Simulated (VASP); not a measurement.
# K (Im-3m) in VASP: relaxation of cell and atoms with PBEsol

Aim: the relaxation of cell and atoms of K with PBEsol.

Everything below comes from runs of VASP 6.6.1. Logs are shortened: lines on timing, memory, paths and dates and some standing lists are left out, and cuts for length are marked.

**1. The cell of the first run**

The structure is cubic, space group Im-3m (No. 229). Conventional cell: a = 4.601 Å, b = 4.601 Å, c = 4.601 Å, α = 90.00°, β = 90.00°, γ = 90.00°. K (site symmetry m-3m) has 14 K at 3.98 to 4.60 Å within 5.2 Å.

**2. Relaxation of cell and atoms, PBEsol, target pressure 2.8 GPa, at which the enthalpy is minimised**

File INCAR:

```
SYSTEM = K
PREC     = Accurate       ! precision mode
ENCUT    = 500            ! plane-wave cutoff, eV
EDIFF    = 1E-7           ! SCF threshold, eV
ISMEAR   = -1             ! smearing method
SIGMA    = 0.08           ! smearing width, eV
LREAL    = .False.        ! projectors in reciprocal space
LASPH    = .True.         ! aspherical terms in the spheres
NELM     = 120            ! most SCF steps
ALGO     = Normal         ! electronic algorithm
ISIF     = 3              ! what is computed and relaxed
LWAVE    = .False.        ! write WAVECAR
LCHARG   = .False.        ! write CHGCAR
GGA      = PS             ! functional
IBRION   = 2              ! ionic algorithm
NSW      = 60             ! ionic steps
EDIFFG   = -0.005         ! ionic threshold
PSTRESS  = 28.0         
GGA_COMPAT= .False.      
NELMIN   = 4
```

File KPOINTS:

```
regular mesh
0
Gamma
  12 12 12
  0 0 0
```

File POSCAR:

```
K
1.0
   -2.3007182540      2.3007182540      2.3007182540
    2.3007182540     -2.3007182540      2.3007182540
    2.3007182540      2.3007182540     -2.3007182540
K
1
Direct
    0.0000000000      0.0000000000      0.0000000000
```

Potentials or basis: VASP PAW PBE potentials, release 64 (K_sv).

Started as:

```bash
cat potpaw_PBE.64/K_sv/POTCAR > POTCAR
mpirun -np 1 vasp_std > vasp.out
```

OUTCAR:

```text
SYSTEM = K
   PREC = Accurate
   ENCUT = 500
   EDIFF = 1E-7
   ISMEAR = -1
   LREAL = .False.
   LASPH = .True.
   NELM = 120
   ISIF = 3
   GGA = PS
   IBRION = 2
   NSW = 60
   EDIFFG = -0.005
   PSTRESS = 28.0
   NELMIN = 4

 ion  position               nearest neighbor table
   1  0.000  0.000  0.000-

  LATTYP: Found a body centered cubic cell.
 ALAT       =     4.6014365080

  Lattice vectors:

 A1 = (  -2.3007182540,   2.3007182540,   2.3007182540)
 A2 = (   2.3007182540,  -2.3007182540,   2.3007182540)
 A3 = (   2.3007182540,   2.3007182540,  -2.3007182540)

Analysis of symmetry for initial positions (statically):
=====================================================================
 Subroutine PRICEL returns:
 Original cell was already a primitive cell.

 Routine SETGRP: Setting up the symmetry group for a
 body centered cubic supercell.

 Subroutine GETGRP returns: Found 48 space group operations
 (whereof 48 operations were pure point group operations)
 out of a pool of 48 trial point group operations.

The static configuration has the point symmetry O_h .

Analysis of symmetry for dynamics (positions and initial velocities):
=====================================================================
 Subroutine PRICEL returns:
 Original cell was already a primitive cell.

 Routine SETGRP: Setting up the symmetry group for a
 body centered cubic supercell.

 Subroutine GETGRP returns: Found 48 space group operations
 (whereof 48 operations were pure point group operations)
 out of a pool of 48 trial point group operations.

The dynamic configuration has the point symmetry O_h .

 Subroutine INISYM returns: Found 48 space group operations
 (whereof 48 operations are pure point group operations),
 and found     1 'primitive' translations

----------------------------------------------------------------------------------------

                                     Primitive cell

  volume of cell :      48.7136

  direct lattice vectors                    reciprocal lattice vectors
    -2.300718254  2.300718254  2.300718254     0.000000000  0.217323438  0.217323438
     2.300718254 -2.300718254  2.300718254     0.217323438  0.000000000  0.217323438
     2.300718254  2.300718254 -2.300718254     0.217323438  0.217323438  0.000000000

  length of vectors
     3.984960910  3.984960910  3.984960910     0.307341753  0.307341753  0.307341753

[... 83 lines left out ...]
   NFREE  =      1    steps in history (QN), initial steepest desc. (CG)
   ISIF   =      3    stress and relaxation
   ISYM   =      2    0-nonsym 1-usesym 2-fastsym
   POTIM  = 0.5000    time-step for ionic-motion
   TEBEG  =    0.0;   TEEND  =   0.0 temperature during run
   PSTRESS=   28.0 pullay stress
   NELECT =       9.0000    total number of electrons
   NUPDOWN=      -1.0000    fix difference up-down
   EMIN   =  10.00;   EMAX   =-10.00  energy-range for DOS
   EFERMI =   0.00;   METHOD = LEGACY
   ISMEAR =    -1;   SIGMA  =   0.08  broadening in eV -4-tet -1-fermi 0-gaus
   EFERMI_NEDOS =   21; number of points for ismear=-14 and -15
   IALGO  =     38    algorithm
   IMIX   =      4    mixing-type and parameters
     AMIX     =   0.40;   BMIX     =  1.00
     AMIX_MAG =   1.60;   BMIX_MAG =  1.00
  volume/ion in A,a.u.               =      48.71       328.74
  Fermi-wavevector in a.u.,A,eV,Ry     =   0.932407  1.761994 11.828673  0.869383
  Thomas-Fermi vector in A             =   2.059002
   LORBIT       =      0    0 simple, 1 ext, 2 COOP (PROOUT), +10 PAW based schemes
   GGA     = PS    functional components
   LHFCALC =     F    Hartree Fock is set to
   AEXX    =    0.0000 exact exchange contribution
   IVDW    =     0    specifies the selected vdW correction
   LEPSILON=     F    determine dielectric tensor
   LRPA    =     F    only Hartree local field effects (RPA)
 conjugate gradient relaxation of ions
 non-spin polarized calculation
  energy-cutoff  :      500.00
  volume of cell :       48.71
 maximum number of plane-waves:      1264
 NGX is ok and might be reduce to    30

 number of electron       9.0000001 magnetization

 Free energy of the ion-electron system (eV)
  ---------------------------------------------------
  ext. energy  EPLUGINS =         0.00000000
  ---------------------------------------------------
  free energy    TOTEN  =        -0.99497586 eV

  energy without entropy =       -0.97916990  energy(sigma->0) =       -0.98707288

 E-fermi :   0.9465     XC(G=0):  -6.8408

 val. band max:        0.9383379296   @ k =   0.2500   0.2500   0.0000
 cond. band min:       0.9954614941   @ k =   0.3333   0.1667   0.0000
 fundamental gap:      0.0571235646
 Fermi energy:         0.9465351076

 k-point     1 :       0.0000    0.0000    0.0000
  band No.  band energies     occupation
      1     -30.9148      2.00000
      2     -14.3509      2.00000
      3     -14.3509      2.00000
      4     -14.3509      2.00000
      5      -1.8536      2.00000
      6       5.5492      0.00000
      7       5.5492      0.00000
      8       5.5492      0.00000
[... 243 lines left out ...]
 k-point    24 :       0.4167    0.0833    0.0833
  band No.  band energies     occupation
      1     -30.8869      2.00000
      2     -14.6040      2.00000
      3     -14.4475      2.00000
      4     -14.3703      2.00000
      5       1.5031      0.00190
      6       2.0234      0.00000
      7       3.7542      0.00000
      8       6.7339      0.00000

 [... further k-points ...]

------------------------ aborting loop because EDIFF is reached ----------------------------------------

  FORCE on cell =-STRESS in cart. coord.  units (eV):
  Direction    XX          YY          ZZ          XY          YZ          ZX
  --------------------------------------------------------------------------------------
  -------------------------------------------------------------------------------------
  Total        0.8518217      0.8518217      0.8518217      0.0000000      0.0000000     -0.0000000
  in kB       28.0161848     28.0161848     28.0161848      0.0000000      0.0000000     -0.0000000
  external PRESSURE =       0.0161848 kB  Pullay stress =      28.0000000 kB

 VOLUME and BASIS-vectors are now :
 -----------------------------------------------------------------------------
  energy-cutoff  :      500.00
  volume of cell :       48.71
      direct lattice vectors                 reciprocal lattice vectors
    -2.300718254  2.300718254  2.300718254     0.000000000  0.217323438  0.217323438
     2.300718254 -2.300718254  2.300718254     0.217323438  0.000000000  0.217323438
     2.300718254  2.300718254 -2.300718254     0.217323438  0.217323438  0.000000000

 POSITION                                       TOTAL-FORCE (eV/Angst)
 -----------------------------------------------------------------------------------
      0.00000      0.00000      0.00000         0.000000      0.000000      0.000000
 -----------------------------------------------------------------------------------
    total drift:                               -0.000000     -0.000000      0.000000

  FREE ENERGIE OF THE ION-ELECTRON SYSTEM (eV)
  ---------------------------------------------------
  free  energy   TOTEN  =        -0.9949758619 eV

  energy  without entropy=       -0.9791699049  energy(sigma->0) =       -0.98707288

  enthalpy is  TOTEN    =        -0.1436462203 eV   P V=        0.8513296416

 reached required accuracy - stopping structural energy minimisation
```

OSZICAR:

```text
N       E                     dE             d eps       ncg     rms          rms(c)
DAV:   1     0.449789806694E+02    0.44979E+02   -0.39105E+03  1152   0.885E+02
DAV:   2     0.128615981089E+00   -0.44850E+02   -0.44420E+02  1192   0.221E+02
DAV:   3    -0.977550505391E+00   -0.11062E+01   -0.11036E+01  1808   0.324E+01
DAV:   4    -0.100112273549E+01   -0.23572E-01   -0.23566E-01  1744   0.346E+00
DAV:   5    -0.100124117403E+01   -0.11844E-03   -0.11843E-03  1896   0.191E-01    0.340E+00
DAV:   6    -0.995898353099E+00    0.53428E-02   -0.93600E-03  1720   0.921E-01    0.224E+00
DAV:   7    -0.995138761813E+00    0.75959E-03   -0.13709E-02  1528   0.103E+00    0.165E-01
DAV:   8    -0.994968999653E+00    0.16976E-03   -0.17562E-03  1688   0.519E-01    0.530E-02
DAV:   9    -0.994971551039E+00   -0.25514E-05   -0.20301E-05  1872   0.379E-02    0.274E-02
DAV:  10    -0.994975828283E+00   -0.42772E-05   -0.90367E-06  1696   0.298E-02    0.576E-03
DAV:  11    -0.994975861935E+00   -0.33651E-07   -0.21130E-07  1760   0.672E-03
   1 F= -.14364622E+00 E0= -.13574324E+00  d E =-.143646E+00
```

Wall time 29 s (1 thread of Intel Xeon 8481C, shared host); peak memory 0.18 GiB.

Results:

```yaml
Free_energy: -0.9950 eV
Pressure_after_relaxing: 2.8 GPa
Band_gap_on_the_k_mesh: zero (an odd number of electrons rules out a gap without spin polarisation)
```

Final structure:
```
CELL_PARAMETERS angstrom
-2.30072 2.30072 2.30072
2.30072 -2.30072 2.30072
2.30072 2.30072 -2.30072
ATOMIC_POSITIONS crystal
K 0.00000 0.00000 0.00000
```

Levels at points of the mesh, in eV from the Fermi level:
| k point | band 2 | band 3 | band 4 | band 5 | band 6 | band 7 |
| --- | --- | --- | --- | --- | --- | --- |
| (0.00, 0.00, 0.00) | -15.30 | -15.30 | -15.30 | -2.80 | 4.60 | 4.60 |
| (0.50, 0.00, 0.00) | -15.57 | -15.38 | -15.30 | 0.31 | 1.03 | 3.17 |
| (0.50, 0.50, 0.50) | -15.48 | -15.48 | -15.48 | 1.29 | 1.29 | 4.80 |

Caveat: the cell is relaxed towards a set pressure, so the run minimises the enthalpy, not the energy; the PAW data sets were made with another functional, which shifts forces and pressure a little.

The gap in the log of VASP goes by the Fermi energy; the results here count the filled bands.